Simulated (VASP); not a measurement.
Runs of VASP 6.6.1 on GaAs. The structure is that of space group F-43m (No. 216), or close to it. The cells are those of the table. 

| task | cell | gap on the mesh (eV) | pressure (GPa) |
| --- | --- | --- | --- |
| single point | a = 4.062 Å, angles 60.0°, 2 atoms | (a) | 0.1 |
| relaxation of cell and atoms | relaxed from a = 4.079 Å, angles 60.0°, 2 atoms | 0.15 | 0.0 |
| single point | a = 4.181 Å, angles 60.0°, 2 atoms | none | -4.1 |
| single point | a = 4.021 Å, angles 60.0°, 2 atoms | (b) | 2.2 |
| single point | a = 4.103 Å, angles 60.0°, 2 atoms | none | -1.5 |

Alike in all rows: level PBE; potentials or basis VASP PAW PBE potentials, release 64 (Ga_d, As); no spin polarisation; k mesh 10 × 10 × 10; cutoff (eV) 500; smearing gaussian 0.01 eV.

Question: Estimate the missing entries.

Answer: (a) 0.16; (b) 0.39.

Caveats: semilocal functionals underestimate gaps, and a narrow one can read as zero; the cell stands under tension (at least some runs).

A k mesh can miss the band edges, and the runs leave out spin-orbit coupling on As, Ga.

A gap of «none» marks levels without a gap at the run's occupations.

Wall time of the runs with 2 atoms in the input: PBE single point (4 runs), 17 to 60 s each; PBE cell relaxation, 68 s. They ran on one MPI rank of Intel Xeon (Emerald Rapids) or Intel Xeon 8481C. Launch command: `mpirun -np 1 vasp_std > vasp.out`. The times give a sense of scale, and aren't a controlled comparison. The hosts were shared with other jobs.
